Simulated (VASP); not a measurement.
LiF:

```
Li F
1.0
     0.03802   -0.01349    3.98763
    -3.43305    3.35640    1.95159
    -3.33405   -3.27090    1.97371
Li F
4 4
Direct
  0.64417 0.21923 0.50697
  0.16670 0.49484 0.18882
  0.90473 0.41974 0.78161
  0.28456 0.77210 0.52666
  0.14211 0.25886 0.51594
  0.80777 0.77014 0.45905
  0.71515 0.54015 0.19725
  0.33483 0.52493 0.82369
```

| Property | Result |
| --- | --- |
| Program | VASP 6.6.1 |
| Task | relaxation of cell and atoms |
| Functional | PBE |
| Potentials or basis | VASP PAW PBE potentials, release 64 (Li_sv, F) |
| Cutoff | 600 eV |
| k mesh | 4 × 4 × 4 |
| Occupations | gaussian, width 0.1 eV |
| Spin | no spin polarisation |

At the start: pressure 6.7 GPa; volume 11.24 Å³/atom.

Q: Where does the relaxation end?

A: Over 16 steps the energy falls by 303.0 meV/atom and the volume is 10.92 Å³/atom (-2.9 %); space group P1 (No. 1, to 0.1 Å) before, Ibam (No. 72, to 0.1 Å).

The path:
```tsv
step	energy change (eV)	largest force (eV/Å)	pressure (GPa)	volume (Å³)
1	0.0000	4.9131	6.75	89.89
2	-1.7155	1.2270	-2.49	96.11
3	-1.7426	1.1240	-2.76	96.68
4	-1.7697	0.9552	-3.15	97.81
5	-1.7716	0.9152	-3.27	98.14
6	-2.0183	0.7373	-2.35	94.83
7	-2.2338	0.8392	2.43	85.71
8	-2.2603	0.7407	0.72	88.17
9	-2.3575	0.3420	0.04	88.23
10	-2.4004	0.1632	-0.31	88.28
11	-2.4138	0.1135	-0.15	87.77
12	-2.4202	0.1148	0.17	87.03
13	-2.4203	0.1023	0.13	87.11
14	-2.4230	0.0451	0.02	87.27
15	-2.4232	0.0369	-0.02	87.34
16	-2.4238	0.0226	-0.01	87.32
```

Final structure:
```
Li F
1.0
     0.00162    0.00001    4.01986
    -3.36610    3.22724    2.01132
    -3.35953   -3.23094    2.01130
Li F
4 4
Direct
  0.64516 0.20715 0.50201
  0.14240 0.50835 0.20660
  0.85785 0.49149 0.79297
  0.35528 0.79278 0.49854
  0.14851 0.19913 0.50352
  0.85114 0.80083 0.49673
  0.64482 0.51089 0.19893
  0.35484 0.48937 0.80070
```

Caveat: the k points lie up to 0.46 Å⁻¹ apart in the final cell; the cutoff is under 1.25 times the usual one of these potentials, so pressure, stress and relaxed cells hold a basis-set (Pulay) error.

Run time: the PBE cell relaxation behind this (8 atoms in its input) took 7 min on one MPI rank of Intel Xeon 6975P-C (Granite Rapids). Launch command: `mpirun -np 1 vasp_std > vasp.out`. The host was shared with other jobs.
